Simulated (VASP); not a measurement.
A run of VASP 6.6.1:

File INCAR:

```
PREC     = Accurate       # precision mode
ENCUT    = 400            # plane-wave cutoff, eV
EDIFF    = 1E-6           # SCF threshold, eV
ISMEAR   = 0              # smearing method
SIGMA    = 0.01           # smearing width, eV
LREAL    = False          # projectors in reciprocal space
LASPH    = True           # aspherical terms in the spheres
NELM     = 120            # most SCF steps
ALGO     = Normal         # electronic algorithm
ISIF     = 2              # what is computed and relaxed
LWAVE    = False          # write WAVECAR
LCHARG   = False          # write CHGCAR
LDIPOL   = True         
IDIPOL   = 3            
DIPOL    = 0.5 0.5 0.500
GGA      = PE             # functional
NBANDS   = 20             # bands
GGA_COMPAT= False        
NELMDL   = -8
```

Contents of KPOINTS:

```
Automatic mesh
0
Gamma
  12 12 1
```

The input POSCAR:

```
MoS2
1.0
    3.1690000000      0.0000000000      0.0000000000
   -1.5845000000      2.7444345050      0.0000000000
    0.0000000000      0.0000000000     19.2661702360
S Mo
2 1
Direct
    0.3333333333      0.6666666667      0.4186170838
    0.3333333333      0.6666666667      0.5813829162
    0.6666666667      0.3333333333      0.5000000000
```

Potentials or basis: VASP PAW PBE potentials, release 64 (S, Mo_sv).

Launch:

```sh
$ cat potpaw_PBE.64/S/POTCAR potpaw_PBE.64/Mo_sv/POTCAR > POTCAR
$ mpirun -np 1 vasp_std > vasp.out
```

Hardware: 1 thread of Intel(R) Xeon(R) 6975P-C (Granite Rapids), with other jobs on the host.

**Question.** How long does it take, and how much memory?

**Answer.** Run time: 46 s on 1 thread of Intel(R) Xeon(R) 6975P-C (Granite Rapids), on a shared host, peak memory 0.23 GiB. Counts: scf iterations 25, k points 19.
